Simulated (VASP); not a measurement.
# TiPd3 (Pm-3m) in VASP: vibrations by perturbation theory with LDA

Aim: the vibrations by perturbation theory of TiPd3 with LDA.

Everything below comes from runs of VASP 6.6.1. Logs are shortened: lines on timing, memory, paths and dates and some standing lists are left out, and cuts for length are marked.

## (1) The cell of the first run

Symmetry: Pm-3m, No. 221, cubic system. The conventional cell has a = 3.722 Å, b = 3.722 Å, c = 3.722 Å, α = 90.00°, β = 90.00°, γ = 90.00°. Ti (site symmetry m-3m) has 12 Pd at 2.63 Å within 3.5 Å. Pd (site symmetry 4/mmm) has 4 Ti at 2.63 Å and 8 Pd at 2.63 Å within 3.5 Å.

## (2) Vibrations by perturbation theory, LDA

Input file INCAR:

```
PREC = Accurate
ENCUT = 520
EDIFF = 1E-8
ISMEAR = -1
SIGMA = 0.15
LREAL = False
LASPH = True
NELM = 60
ALGO = Normal
ISIF = 2
LWAVE = False
LCHARG = True
GGA = CA
IBRION = 8
NSW = 1
```

Input file KPOINTS:

```
regular mesh
0
Gamma
  12 12 12
```

Input file POSCAR:

```
TiPd3
1.0
    3.7219516990      0.0000000000      0.0000000000
    0.0000000000      3.7219516990      0.0000000000
    0.0000000000      0.0000000000      3.7219516990
Ti Pd
1 3
Direct
    0.0000000000      0.0000000000      0.0000000000
    0.0000000000      0.5000000000      0.5000000000
    0.5000000000      0.0000000000      0.5000000000
    0.5000000000      0.5000000000      0.0000000000
```

Potentials or basis: VASP PAW LDA potentials, release 64 (Ti_sv, Pd).

On the command line:

```
> cat potpaw_LDA.64/Ti_sv/POTCAR potpaw_LDA.64/Pd/POTCAR > POTCAR
> mpirun -np 1 vasp_std > vasp.out
```

OUTCAR:

```text
PREC = Accurate
   ENCUT = 520
   EDIFF = 1E-8
   ISMEAR = -1
   LREAL = False
   LASPH = True
   NELM = 60
   ISIF = 2
   GGA = CA
   IBRION = 8
   NSW = 1

 ion  position               nearest neighbor table
   1  0.000  0.000  0.000-   2 2.63   3 2.63   4 2.63   2 2.63   3 2.63   2 2.63   4 2.63   2 2.63
                             3 2.63   4 2.63   3 2.63   4 2.63
   2  0.000  0.500  0.500-   1 2.63   3 2.63   4 2.63   1 2.63   4 2.63   1 2.63   3 2.63   1 2.63
                             3 2.63   4 2.63   4 2.63   3 2.63
   3  0.500  0.000  0.500-   1 2.63   2 2.63   4 2.63   1 2.63   4 2.63   2 2.63   4 2.63   4 2.63
                             1 2.63   2 2.63   1 2.63   2 2.63
   4  0.500  0.500  0.000-   1 2.63   2 2.63   3 2.63   2 2.63   3 2.63   1 2.63   3 2.63   3 2.63
                             1 2.63   2 2.63   2 2.63   1 2.63

  LATTYP: Found a simple cubic cell.
 ALAT       =     3.7219516990

  Lattice vectors:

 A1 = (   3.7219516990,   0.0000000000,   0.0000000000)
 A2 = (   0.0000000000,   3.7219516990,   0.0000000000)
 A3 = (   0.0000000000,   0.0000000000,   3.7219516990)

Analysis of symmetry for initial positions (statically):
=====================================================================
 Subroutine PRICEL returns:
 Original cell was already a primitive cell.

 Routine SETGRP: Setting up the symmetry group for a
 simple cubic supercell.

 Subroutine GETGRP returns: Found 48 space group operations
 (whereof 48 operations were pure point group operations)
 out of a pool of 48 trial point group operations.

The static configuration has the point symmetry O_h .

Analysis of symmetry for dynamics (positions and initial velocities):
=====================================================================
 Subroutine PRICEL returns:
 Original cell was already a primitive cell.

[... 880 lines left out ...]
------------------------ aborting loop because EDIFF is reached ----------------------------------------

[... ionic steps 5 to 6 ...]

--------------------------------------- Ionic step        7  -------------------------------------------

------------------------ aborting loop because EDIFF is reached ----------------------------------------

--------------------------------------- Ionic step        8  -------------------------------------------

 Free energy of the ion-electron system (eV)
  ---------------------------------------------------
  ---------------------------------------------------
  free energy    TOTEN  =        -0.25677042 eV

  energy without entropy =       -0.25677036

------------------------ aborting loop because EDIFF is reached ----------------------------------------

 INTERNAL STRAIN TENSOR  FOR ION    2  DIRECTION 2   (eV/Angst):
 -----------------------------------------------------------------------------
     0.02492  0.00000  0.00000
     0.00000 -0.00145  0.00000
     0.00000  0.00000 -0.01064

 INTERNAL STRAIN TENSOR FOR ION    4 for displacements in x,y,z  (eV/Angst):
          X           Y           Z          XY          YZ          ZX
  --------------------------------------------------------------------------------
  x     0.00000     0.00000     0.00000     0.00000     0.00000     0.00000
  y     0.00000     0.00000     0.00000     0.00000     0.00000     0.00000
  z     0.00000     0.00000     0.00000     0.00000     0.00000     0.00000

 SECOND DERIVATIVES (NOT SYMMETRIZED)
 ------------------------------------
               1X          1Y          1Z          2X          2Y          2Z          3X          3Y          3Z          4X          4Y          4Z
  1X    -7.108443   -0.000000   -0.000000    0.431380    0.000000   -0.000000    3.338531   -0.000000   -0.000000    3.338531   -0.000000    0.000000
  1Y    -0.000000   -7.108443   -0.000000    0.000000    3.338531    0.000000    0.000000    0.431380   -0.000000   -0.000000    3.338531   -0.000000
  1Z    -0.000000   -0.000000   -7.108443    0.000000   -0.000000    3.338531    0.000000    0.000000    3.338531   -0.000000   -0.000000    0.431380
  2X     0.415320    0.000000   -0.000000  -18.520784    0.000000    0.000000    9.052732   -0.000000   -0.000000    9.052732    0.000000    0.000000
  2Y     0.000000    3.322429    0.000000    0.000000  -12.285649    0.000000    0.000000    9.053558    0.000000    0.000000   -0.090338    0.000000
  2Z     0.000000    0.000000    3.322429    0.000000    0.000000  -12.285649    0.000000    0.000000   -0.090338    0.000000    0.000000    9.053558
  3X     3.322429    0.000000    0.000000    9.053558    0.000000    0.000000  -12.285649    0.000000    0.000000   -0.090338    0.000000    0.000000
  3Y     0.000000    0.415320   -0.000000   -0.000000    9.052732   -0.000000    0.000000  -18.520784    0.000000    0.000000    9.052732    0.000000
  3Z     0.000000    0.000000    3.322429    0.000000    0.000000   -0.090338    0.000000    0.000000  -12.285649    0.000000    0.000000    9.053558
  4X     3.322429    0.000000    0.000000    9.053558    0.000000    0.000000   -0.090338    0.000000    0.000000  -12.285649    0.000000    0.000000
  4Y     0.000000    3.322429    0.000000    0.000000   -0.090338    0.000000    0.000000    9.053558    0.000000    0.000000  -12.285649    0.000000
  4Z     0.000000    0.000000    0.415320   -0.000000    0.000000    9.052732    0.000000   -0.000000    9.052732   -0.000000    0.000000  -18.520784

 Eigenvectors and eigenvalues of the dynamical matrix
 ----------------------------------------------------

   1 f  =    8.270185 THz    51.963105 2PiTHz  275.863678 cm-1    34.202722 meV
             X         Y         Z           dx          dy          dz
      0.000000  0.000000  0.000000     0.145123   -0.250359    0.000000
      0.000000  1.860976  1.860976     0.356880    0.391642   -0.000000
      1.860976  0.000000  1.860976    -0.227018   -0.615674   -0.000000
      1.860976  1.860976  0.000000    -0.227018    0.391642    0.000000
[... 71 lines left out ...]
  12 f/i=    0.007520 THz     0.047251 2PiTHz    0.250847 cm-1     0.031101 meV
             X         Y         Z           dx          dy          dz
      0.000000  0.000000  0.000000     0.086544    0.099184   -0.335100
      0.000000  1.860976  1.860976     0.129513    0.148369   -0.501274
      1.860976  0.000000  1.860976     0.129461    0.148428   -0.501274
      1.860976  1.860976  0.000000     0.129461    0.148369   -0.501475

--------------------------------------------------------------------------------------------------------

 ELASTIC MODULI CONTR FROM IONIC RELAXATION (kBar)
 Direction    XX          YY          ZZ          XY          YZ          ZX
 --------------------------------------------------------------------------------
 XX           0.0000      0.0000      0.0000      0.0000      0.0000      0.0000
 YY           0.0000      0.0000      0.0000      0.0000      0.0000      0.0000
 ZZ           0.0000      0.0000      0.0000      0.0000      0.0000      0.0000
 XY           0.0000      0.0000      0.0000      0.0000      0.0000      0.0000
 YZ           0.0000      0.0000      0.0000      0.0000      0.0000      0.0000
 ZX           0.0000      0.0000      0.0000      0.0000      0.0000      0.0000
 --------------------------------------------------------------------------------
```

OSZICAR:

```text
N       E                     dE             d eps       ncg     rms          rms(c)
DAV:   1     0.388401386587E+03    0.38840E+03   -0.21640E+04  4200   0.188E+03
DAV:   2    -0.586566744829E+01   -0.39427E+03   -0.38672E+03  4460   0.473E+02
[... 93 lines left out ...]
RMM:  11    -0.256770625159E+00    0.11861E-05   -0.39205E-08 40315   0.414E-04    0.538E-05
RMM:  12    -0.256770230883E+00    0.39428E-06    0.27649E-08 43636   0.217E-04    0.224E-05
RMM:  13    -0.256770343955E+00   -0.11307E-06    0.95721E-09 43542   0.113E-04    0.982E-06
RMM:  14    -0.256770387384E+00   -0.43429E-07   -0.86352E-09 44959   0.685E-05    0.469E-06
RMM:  15    -0.256770425318E+00   -0.37934E-07   -0.84040E-09 43251   0.488E-05    0.330E-06
RMM:  16    -0.256770417421E+00    0.78969E-08   -0.96849E-09 43718   0.384E-05    0.837E-07
 Linear response finished
```

stdout:

```text
POSCAR found type information on POSCAR TiPd
 POSCAR found :  2 types and       4 ions
 scaLAPACK will be used
 LDA part: xc-table for (Slater(with rela. corr.)+CA(PZ))
 , standard interpolation
 POSCAR, INCAR and KPOINTS ok, starting setup
 FFT: planning ... GRIDC
 FFT: planning ... GRID_SOFT
 FFT: planning ... GRID
 WAVECAR not read
 entering main loop
 Linear response reoptimize wavefunctions to high precision
 Linear response DOF=           3
 Linear response progress:
 first order change of Fermi-energy   0.10034E-02
 force on displaced ion       1 direction 1 :  -7.108   0.000  -0.000
 Linear response progress:
 first order change of Fermi-energy   0.54592E-03
 force on displaced ion       2 direction 1 : -18.521  -0.000  -0.000
 Linear response progress:
 first order change of Fermi-energy  -0.66878E-03
 force on displaced ion       2 direction 2 :   0.000 -12.286   0.000
 Linear response finished
```

Run time: 15 min. Hardware: 1 thread of Intel Xeon 6975P-C (Granite Rapids), shared host; peak memory 0.89 GiB.

What came out:

| Item | Value |
| --- | --- |
| Highest phonon frequency at Γ | 276 cm⁻¹ |

Phonon frequencies in cm⁻¹ (negative: imaginary):
```
              q point                                frequencies
(0.000, 0.000, 0.000)  0 0 0 177 177 177 208 208 208 276 276 276
```

Caveat: the cell stands under pressure or tension, which shifts response properties.
